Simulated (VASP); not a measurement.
Set up this calculation in VASP 6.6.1, as the native input.

```
Task                   : single point
Functional             : PBE
Potentials or basis    : VASP PAW PBE potentials, release 64 (Ta_sv_GW, Ge_d, N)
Cutoff                 : 700 eV
k mesh                 : 9 × 9 × 10
Occupations            : gaussian, width 0.1 eV
Spin                   : no spin polarisation
Dipole correction      : no
Further INCAR settings : ALGO = Normal; EDIFF = 1e-06; NBANDS = 37
```

The structure of TaGe2N3 lies in POSCAR:

```
TaGe2N3
1.0
    5.3877319670      0.0000000000      0.0000000000
   -2.6938659835      4.6659127522      0.0000000000
    0.0000000000      0.0000000000      3.7462929238
Ta Ge N
1 2 3
Direct
    0.0000000000      0.0000000000      0.0000000000
    0.3333333333      0.6666666667      0.0000000000
    0.6666666667      0.3333333333      0.0000000000
    0.3333333333      0.6666666667      0.5000000000
    0.6666666667      0.3333333333      0.5000000000
    0.0000000000      0.0000000000      0.5000000000
```

The cell was generated, and may not be a known phase.

These files were run (other wordings do the same):

INCAR

```
SYSTEM = TaGe2N3
ALGO     = Normal         ! electronic algorithm
EDIFF    = 1E-6           ! SCF threshold, eV
ENCUT    = 700            ! plane-wave cutoff, eV
GGA      = PE             ! functional
GGA_COMPAT= .FALSE.      
ISIF     = 2              ! what is computed and relaxed
ISMEAR   = 0              ! smearing method
LASPH    = .TRUE.         ! aspherical terms in the spheres
LCHARG   = .FALSE.        ! write CHGCAR
LREAL    = .FALSE.        ! projectors in reciprocal space
LWAVE    = .FALSE.        ! write WAVECAR
NBANDS   = 37             ! bands
NELM     = 120            ! most SCF steps
PREC     = Accurate       ! precision mode
SIGMA    = 0.1            ! smearing width, eV
```

KPOINTS

```
k-points
0
G
  9 9 10
  0 0 0
```

Potentials or basis: VASP PAW PBE potentials, release 64 (Ta_sv_GW, Ge_d, N).

The run is started by

```sh
$ cat potpaw_PBE.64/Ta_sv_GW/POTCAR potpaw_PBE.64/Ge_d/POTCAR potpaw_PBE.64/N/POTCAR > POTCAR
$ mpirun -np 1 vasp_std > vasp.out
```

It gave:

| Quantity | Value |
| --- | --- |
| Pressure | -0.1 GPa |
| Band gap on the k mesh | zero (bands 28 and 29 overlap by 0.81 eV) |

Caveat: spin-orbit coupling is left out, which moves the levels of the heavy elements.

Wall time 6.1 min on 1 thread of Intel(R) Xeon(R) Platinum 8488C (Sapphire Rapids) (shared host), peak memory 0.52 GiB.
